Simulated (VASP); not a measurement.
# W7S13 (a cell with a defect) in VASP: a series of runs

The runs below take W7S13 (a cell with a defect) through single point, with PBEsol.

Everything below comes from runs of VASP 6.6.1. Logs are shortened: lines on timing, memory, paths and dates and some standing lists are left out, and cuts for length are marked.

## 1. The cell of the first run

The cell holds a defect, 20 atoms: a = 7.981 Å, b = 7.981 Å, c = 7.981 Å, α = 62.89°, β = 62.89°, γ = 62.89°.

## 2. Single point, PBEsol

The input, INCAR:

```
SYSTEM = W7S13
  PREC = Accurate
  ENCUT = 520
  EDIFF = 1E-7
  ISMEAR = 0
  SIGMA = 0.05
  LREAL = Auto
  LASPH = .True.
  NELM = 100
  ALGO = Normal
  ISIF = 2
  LWAVE = .False.
  LCHARG = .False.
  GGA = PS
  NBANDS = 104
  NELECT = 174.0
```

The input, KPOINTS:

```
regular mesh
0
Gamma
  3 3 3
  0 0 0
```

The input, POSCAR:

```
W7S13
1.0
    4.7214102091      0.9086358184      6.3704647762
   -3.1476068061      3.6345432736      6.3704647762
   -1.5738034030     -4.5431790920      6.3704647762
W S
7 13
Direct
    0.9992250524      0.9992250524      0.9992250524
    0.2961387929      0.1351214859      0.5670336014
    0.1351215045      0.5670336121      0.2961387637
    0.3880941414      0.7197639277      0.8848232259
    0.5670337190      0.2961386914      0.1351214698
    0.8848232728      0.3880941591      0.7197638631
    0.7197638807      0.8848232082      0.3880942060
    0.6976719632      0.6976719632      0.6976719632
    0.0373821423      0.8940471182      0.3200238564
    0.8940471476      0.3200238341      0.0373821352
    0.1865395203      0.4525292029      0.6109782168
    0.3200238270      0.0373821646      0.8940471253
    0.6109782425      0.1865394497      0.4525292479
    0.4525291510      0.6109781827      0.1865396064
    0.8712519616      0.7236231564      0.1499950588
    0.7236230283      0.1499951741      0.8712519744
    0.0200521519      0.2858434456      0.4403019198
    0.1499950770      0.8712520418      0.7236230580
    0.4403020006      0.0200520316      0.2858434851
    0.2858435010      0.4403019493      0.0200520670
```

Potentials or basis: VASP PAW PBE potentials, release 64 (W_sv, S).

Started as:

```bash
$ cat potpaw_PBE.64/W_sv/POTCAR potpaw_PBE.64/S/POTCAR > POTCAR
$ mpirun -np 1 vasp_std > vasp.out
```

OUTCAR:

```text
SYSTEM = W7S13
   PREC = Accurate
   ENCUT = 520
   EDIFF = 1E-7
   ISMEAR = 0
   LREAL = Auto
   LASPH = .True.
   NELM = 100
   ISIF = 2
   GGA = PS
   NELECT = 174.0

 ion  position               nearest neighbor table
   1  0.999  0.999  0.999-  15 2.42  18 2.42  16 2.42  10 2.42  12 2.42   9 2.42   4 2.90   6 2.90
                             7 2.90   5 3.19   3 3.19   2 3.19
   2  0.296  0.135  0.567-  19 2.40  11 2.41  13 2.41  17 2.42  18 2.42  12 2.43   6 2.98   7 3.08
                             4 3.13   3 3.15   5 3.15   1 3.19
   3  0.135  0.567  0.296-  17 2.40  14 2.41  11 2.41  20 2.42  15 2.42   9 2.43   4 2.98   6 3.08
                             7 3.13   2 3.15   5 3.15   1 3.19
   4  0.388  0.720  0.885-   8 2.20  18 2.33  20 2.34  12 2.37  14 2.37   1 2.90   3 2.98   5 3.08
                             2 3.13
   5  0.567  0.296  0.135-  20 2.40  13 2.41  14 2.41  19 2.42  16 2.42  10 2.43   7 2.98   4 3.08
                             6 3.13   2 3.15   3 3.15   1 3.19
   6  0.885  0.388  0.720-   8 2.20  16 2.33  17 2.34  10 2.37  11 2.37   1 2.90   2 2.98   3 3.08
                             5 3.13
   7  0.720  0.885  0.388-   8 2.20  15 2.33  19 2.34   9 2.37  13 2.37   1 2.90   5 2.98   2 3.08
                             3 3.13
   8  0.698  0.698  0.698-   7 2.20   4 2.20   6 2.20
   9  0.037  0.894  0.320-   7 2.37   1 2.42   3 2.43
  10  0.894  0.320  0.037-   6 2.37   1 2.42   5 2.43
  11  0.187  0.453  0.611-   6 2.37   2 2.41   3 2.41
  12  0.320  0.037  0.894-   4 2.37   1 2.42   2 2.43
  13  0.611  0.187  0.453-   7 2.37   5 2.41   2 2.41
  14  0.453  0.611  0.187-   4 2.37   3 2.41   5 2.41
  15  0.871  0.724  0.150-   7 2.33   1 2.42   3 2.42
  16  0.724  0.150  0.871-   6 2.33   1 2.42   5 2.42
  17  0.020  0.286  0.440-   6 2.34   3 2.40   2 2.42
  18  0.150  0.871  0.724-   4 2.33   1 2.42   2 2.42
  19  0.440  0.020  0.286-   7 2.34   2 2.40   5 2.42
  20  0.286  0.440  0.020-   4 2.34   5 2.40   3 2.42

  LATTYP: Found a trigonal (rhomboedric) cell.
 ALAT       =     7.9812376783
 COS(alpha) =     0.4556371144

  Lattice vectors:

 A1 = (   4.7214102091,   0.9086358184,   6.3704647762)
 A2 = (  -3.1476068061,   3.6345432736,   6.3704647762)
 A3 = (  -1.5738034030,  -4.5431790920,   6.3704647762)

Analysis of symmetry for initial positions (statically):
=====================================================================
 Subroutine PRICEL returns:
 Original cell was already a primitive cell.

 Routine SETGRP: Setting up the symmetry group for a
 trigonal (rhombohedral) supercell.

 Subroutine GETGRP returns: Found  3 space group operations
 (whereof  3 operations were pure point group operations)
 out of a pool of 12 trial point group operations.

[... 140 lines left out ...]
   TEBEG  =    0.0;   TEEND  =   0.0 temperature during run
   PSTRESS=    0.0 pullay stress
   NELECT =     174.0000    total number of electrons
   NUPDOWN=      -1.0000    fix difference up-down
   EMIN   =  10.00;   EMAX   =-10.00  energy-range for DOS
   EFERMI =   0.00;   METHOD = LEGACY
   ISMEAR =     0;   SIGMA  =   0.05  broadening in eV -4-tet -1-fermi 0-gaus
   EFERMI_NEDOS =   21; number of points for ismear=-14 and -15
   IALGO  =     38    algorithm
   IMIX   =      4    mixing-type and parameters
     AMIX     =   0.40;   BMIX     =  1.00
     AMIX_MAG =   1.60;   BMIX_MAG =  1.00
  volume/ion in A,a.u.               =      19.13       129.10
  Fermi-wavevector in a.u.,A,eV,Ry     =   1.258938  2.379048 21.564211  1.584925
  Thomas-Fermi vector in A             =   2.392523
   LORBIT       =      0    0 simple, 1 ext, 2 COOP (PROOUT), +10 PAW based schemes
   GGA     = PS    functional components
   LHFCALC =     F    Hartree Fock is set to
   AEXX    =    0.0000 exact exchange contribution
   IVDW    =     0    specifies the selected vdW correction
   LEPSILON=     F    determine dielectric tensor
   LRPA    =     F    only Hartree local field effects (RPA)
 non-spin polarized calculation
 Gauss-broadening in eV      SIGMA  =   0.05
  energy-cutoff  :      520.00
  volume of cell :      382.61
 maximum number of plane-waves:     10341
   NGX = 29   NGY = 29   NGZ = 29

 number of electron     174.0000010 magnetization

 Free energy of the ion-electron system (eV)
  ---------------------------------------------------
  ext. energy  EPLUGINS =         0.00000000
  ---------------------------------------------------
  free energy    TOTEN  =      -179.90806707 eV

  energy without entropy =     -179.90806707  energy(sigma->0) =     -179.90806707

 E-fermi :   6.3325     XC(G=0): -10.4825

 val. band max:        5.9985078560   @ k =   0.3333   0.3333   0.3333
 cond. band min:       6.6744829780   @ k =  -0.3333   0.3333  -0.0000
 fundamental gap:      0.6759751220
 Fermi energy:         6.3325495705

 k-point     1 :       0.0000    0.0000    0.0000
  band No.  band energies     occupation
      1     -68.1705      2.00000
      2     -68.1670      2.00000
      3     -68.1670      2.00000
      4     -68.0959      2.00000
      5     -68.0902      2.00000
      6     -68.0902      2.00000
[... 601 lines left out ...]
     98       8.7282      0.00000
     99       8.8874      0.00000
 [bands above 99 left out]

------------------------ aborting loop because EDIFF is reached ----------------------------------------

  FORCE on cell =-STRESS in cart. coord.  units (eV):
  Direction    XX          YY          ZZ          XY          YZ          ZX
  --------------------------------------------------------------------------------------
  -------------------------------------------------------------------------------------
  Total      -11.2497379    -11.2497379    -22.9125234     -0.0000000      0.0000000      0.0000000
  in kB      -47.1077374    -47.1077374    -95.9450916     -0.0000002      0.0000000      0.0000000
  external PRESSURE =     -63.3868555 kB  Pullay stress =       0.0000000 kB

 VOLUME and BASIS-vectors are now :
 -----------------------------------------------------------------------------
  energy-cutoff  :      520.00
  volume of cell :      382.61
      direct lattice vectors                 reciprocal lattice vectors
     4.721410209  0.908635818  6.370464776     0.136157867  0.026203594  0.052324806
    -3.147606806  3.634543274  6.370464776    -0.090771911  0.104814375  0.052324806
    -1.573803403 -4.543179092  6.370464776    -0.045385956 -0.131017969  0.052324806

 POSITION                                       TOTAL-FORCE (eV/Angst)
 -----------------------------------------------------------------------------------
      0.00000      0.00000     19.09658         0.000000      0.000000     -0.100974
      0.08048     -1.81595      6.35960        -0.064723     -0.038953     -0.068028
     -1.61290      0.83827      6.35960        -0.001373      0.075528     -0.068028
     -1.82572     -1.05126     12.69431         0.258842      0.162058     -0.254445
      1.53242      0.97767      6.35960         0.066096     -0.036575     -0.068028
      1.82328     -1.05549     12.69431        -0.269767      0.143135     -0.254445
[... 12 lines left out ...]
      1.56587     -0.82568      4.75363        -0.043936     -0.043957     -0.061204
     -0.06787      1.76892      4.75363         0.060036     -0.016072     -0.061204
 -----------------------------------------------------------------------------------
    total drift:                               -0.001058      0.000092      0.000883

  FREE ENERGIE OF THE ION-ELECTRON SYSTEM (eV)
  ---------------------------------------------------
  free  energy   TOTEN  =      -179.9080670682 eV

  energy  without entropy=     -179.9080670682  energy(sigma->0) =     -179.90806707
```

OSZICAR:

```text
N       E                     dE             d eps       ncg     rms          rms(c)
DAV:   1     0.191593402612E+04    0.19159E+04   -0.92048E+04  1344   0.167E+03
DAV:   2    -0.252980374429E+02   -0.19412E+04   -0.18851E+04  1400   0.470E+02
DAV:   3    -0.182501763524E+03   -0.15720E+03   -0.15254E+03  1512   0.126E+02
[... 12 lines left out ...]
DAV:  16    -0.179908063962E+03   -0.63540E-05   -0.66846E-06  1424   0.919E-03    0.710E-03
DAV:  17    -0.179908066683E+03   -0.27211E-05   -0.40907E-06  1232   0.516E-03    0.264E-03
DAV:  18    -0.179908066918E+03   -0.23540E-06   -0.37920E-07  1272   0.174E-03    0.215E-03
DAV:  19    -0.179908067046E+03   -0.12821E-06   -0.12564E-07   944   0.113E-03    0.562E-04
DAV:  20    -0.179908067068E+03   -0.21744E-07   -0.29317E-08   816   0.606E-04
   1 F= -.17990807E+03 E0= -.17990807E+03  d E =-.116956E-21
```

stdout:

```text
POSCAR found type information on POSCAR W S
 POSCAR found :  2 types and      20 ions
 scaLAPACK will be used
 -----------------------------------------------------------------------------
|                                                                             |
|                                                                             |
|     You enforced a specific xc type in the INCAR file but a different       |
|     I HOPE YOU KNOW WHAT YOU ARE DOING!                                     |
|                                                                             |
 -----------------------------------------------------------------------------

 LDA part: xc-table for (Slater+PW92), standard interpolation
 POSCAR, INCAR and KPOINTS ok, starting setup
 FFT: planning ... GRIDC
 FFT: planning ... GRID_SOFT
 FFT: planning ... GRID
 WAVECAR not read
 entering main loop
 the old and the new charge density differ
 old charge density:   176.00000 new  174.00000
    0.744E+01
```

Run time: 3.9 min. Hardware: 1 thread of Intel Xeon Platinum 8559C (Emerald Rapids), shared host; peak memory 0.54 GiB.

What came out:

| Item | Value |
| --- | --- |
| Free energy | -179.9081 eV |
| Largest force | 2.214 eV/Å |

Forces on the atoms (eV/Å):
```
W    0.000  0.000 -0.101
W   -0.065 -0.039 -0.068
W   -0.001  0.076 -0.068
W    0.259  0.162 -0.254
W    0.066 -0.037 -0.068
W   -0.270  0.143 -0.254
W    0.011 -0.305 -0.254
S    0.000  0.000  2.214
S   -0.041 -0.002 -0.111
S    0.018  0.037 -0.111
S   -0.069 -0.022 -0.127
S    0.023 -0.034 -0.111
S    0.054 -0.049 -0.127
S    0.015  0.071 -0.127
S    0.053  0.009 -0.082
S   -0.019 -0.051 -0.082
S   -0.016  0.060 -0.061
S   -0.034  0.042 -0.082
S   -0.044 -0.044 -0.061
S    0.060 -0.016 -0.061
```

Caveat: the cell carries a net charge on a neutralising background, which shifts energy and pressure; the cell is charged against a uniform background, so pressure and absolute levels hang on convention; the PAW data sets were made with another functional, which shifts forces and pressure a little; spin-orbit coupling is left out, which moves the levels of the heavy elements.

## 3. Single point, PBEsol

The input, INCAR:

```
SYSTEM = W7S13
ALGO = Normal
EDIFF = 1E-7
ENCUT = 520
GGA = PS
ISIF = 2
ISMEAR = 0
LASPH = .True.
LCHARG = .False.
LREAL = Auto
LWAVE = .False.
NBANDS = 104
NELECT = 174.0
NELM = 80
PREC = Accurate
SIGMA = 0.05
```

The input, KPOINTS:

```
k-points
0
Gamma
  3 3 3
  0 0 0
```

The input, POSCAR:

```
W7S13
1.0
    4.7214102091      0.9086358184      6.3704647762
   -3.1476068061      3.6345432736      6.3704647762
   -1.5738034030     -4.5431790920      6.3704647762
W S
7 13
Direct
    0.9994460724      0.9994460724      0.9994460724
    0.2982458587      0.1342260185      0.5647206704
    0.1342259776      0.5647205836      0.2982459864
    0.3789819872      0.7234342614      0.8962897245
    0.5647206851      0.2982458407      0.1342260218
    0.8962897429      0.3789819788      0.7234342515
    0.7234343792      0.8962896422      0.3789819518
    0.6663945488      0.6663945488      0.6663945488
    0.0392316788      0.8933801202      0.3199468887
    0.8933801257      0.3199469528      0.0392316092
    0.1895804753      0.4524111873      0.6099851210
    0.3199468831      0.0392316147      0.8933801898
    0.6099851133      0.1895803919      0.4524112783
    0.4524111950      0.6099852043      0.1895803842
    0.8688234505      0.7239242707      0.1503758012
    0.7239242547      0.1503758921      0.8688233756
    0.0193004821      0.2831298888      0.4412856948
    0.1503758434      0.8688234644      0.7239242146
    0.4412857489      0.0193004907      0.2831298261
    0.2831298609      0.4412857910      0.0193004138
```

Potentials or basis: VASP PAW PBE potentials, release 64 (W_sv, S).

Started as:

```bash
$ cat potpaw_PBE.64/W_sv/POTCAR potpaw_PBE.64/S/POTCAR > POTCAR
$ mpirun -np 1 vasp_std > vasp.out
```

Run time: 5.3 min. Hardware: 1 thread of Intel Xeon Platinum 8559C (Emerald Rapids), shared host; peak memory 0.54 GiB.

The run converged. Its results:

```yaml
Free_energy: -178.4602 eV
Largest_force: 0.029 eV/Å
```

Forces in eV/Å, atoms in the order of the input:
```
W    0.000  0.000 -0.003
W   -0.006 -0.007  0.014
W   -0.003  0.009  0.014
W   -0.012 -0.014 -0.023
W    0.009 -0.002  0.014
W    0.018 -0.003 -0.023
W   -0.006  0.017 -0.023
S    0.000  0.000 -0.012
S    0.006 -0.011  0.021
S   -0.012  0.000  0.021
S   -0.005  0.005  0.021
S    0.006  0.010  0.021
S   -0.002 -0.007  0.021
S    0.007  0.002  0.021
S   -0.005  0.000 -0.008
S    0.003  0.004 -0.008
S   -0.011  0.001 -0.020
S    0.003 -0.004 -0.008
S    0.005 -0.010 -0.020
S    0.007  0.009 -0.020
```

Levels at points of the mesh, in eV from the Fermi level:
```tsv
k point	band 83	band 84	band 85	band 86	band 87	band 88	band 89	band 90	band 91	band 92
(0.00, 0.00, 0.00)	-1.30	-1.11	-0.83	-0.15	-0.15	0.04	0.04	0.88	1.57	1.57
```

Caveat: the cell carries a net charge on a neutralising background, which shifts energy and pressure; the cell is charged against a uniform background, so pressure and absolute levels hang on convention; the PAW data sets were made with another functional, which shifts forces and pressure a little; spin-orbit coupling is left out, which moves the levels of the heavy elements.

## 4. Single point, PBEsol

The input, INCAR:

```
  PREC = Accurate
  ENCUT = 520
  EDIFF = 1E-7
  ISMEAR = 0
  SIGMA = 0.05
  LREAL = Auto
  LASPH = True
  NELM = 60
  ALGO = Normal
  ISIF = 2
  LWAVE = False
  LCHARG = False
  GGA = PS
  NBANDS = 104
  NELECT = 174.0
```

The input, KPOINTS:

```
regular mesh
0
Gamma
  3 3 3
```

The input, POSCAR:

```
W7S13
1.0
    4.7214102091      0.9086358184      6.3704647762
   -3.1476068061      3.6345432736      6.3704647762
   -1.5738034030     -4.5431790920      6.3704647762
W S
7 13
Direct
    0.9996885456      0.9996885456      0.9996885456
    0.2954646539      0.1345595450      0.5664870798
    0.1345595372      0.5664870129      0.2954647286
    0.3919249328      0.7237029321      0.8886981064
    0.5664870876      0.2954647208      0.1345594703
    0.8886980254      0.3919249832      0.7237029627
    0.7237030131      0.8886980560      0.3919249022
    0.6347786452      0.6347786452      0.6347786452
    0.0405138306      0.8918246884      0.3186992436
    0.8918246378      0.3186993434      0.0405137814
    0.1885678815      0.4534232621      0.6074501891
    0.3186993204      0.0405138355      0.8918246066
    0.6074502011      0.1885678685      0.4534232631
    0.4534232502      0.6074502021      0.1885678805
    0.8679846738      0.7255994269      0.1509025876
    0.7255993919      0.1509026364      0.8679846599
    0.0176007014      0.2845806244      0.4433369632
    0.1509026487      0.8679847298      0.7255993097
    0.4433370249      0.0176007077      0.2845805564
    0.2845805889      0.4433370618      0.0176006383
```

Started as:

```bash
$ cat potpaw_PBE.64/W_sv/POTCAR potpaw_PBE.64/S/POTCAR > POTCAR
$ mpirun -np 1 vasp_std > vasp.out
```

Wall time 4.1 min (1 thread of Intel Xeon Platinum 8559C (Emerald Rapids), shared host); peak memory 0.54 GiB.

The run converged. Its results:

```
Free energy   : -179.9122 eV
Largest force : 2.203 eV/Å
```

Forces in eV/Å, atoms in the order of the input:
```
W    0.000  0.000  0.104
W   -0.061 -0.040  0.082
W   -0.004  0.073  0.082
W    0.254  0.161  0.223
W    0.065 -0.033  0.082
W   -0.266  0.140  0.223
W    0.012 -0.301  0.223
S    0.000  0.000 -2.203
S    0.052 -0.002  0.086
S   -0.028 -0.044  0.086
S   -0.019  0.060  0.064
S   -0.024  0.046  0.086
S   -0.043 -0.047  0.064
S    0.062 -0.014  0.064
S   -0.037  0.008  0.117
S    0.025  0.028  0.117
S   -0.066 -0.018  0.127
S    0.012 -0.036  0.117
S    0.049 -0.048  0.127
S    0.017  0.066  0.127
```

Levels at points of the mesh, in eV from the Fermi level:
```csv
k point,band 83,band 84,band 85,band 86,band 87,band 88,band 89,band 90,band 91,band 92
"(0.00, 0.00, 0.00)",-1.40,-1.17,-0.94,-0.81,-0.81,0.44,0.44,1.01,1.19,1.67
```

Caveat: the cell carries a net charge on a neutralising background, which shifts energy and pressure; the cell is charged against a uniform background, so pressure and absolute levels hang on convention; the PAW data sets were made with another functional, which shifts forces and pressure a little; spin-orbit coupling is left out, which moves the levels of the heavy elements.
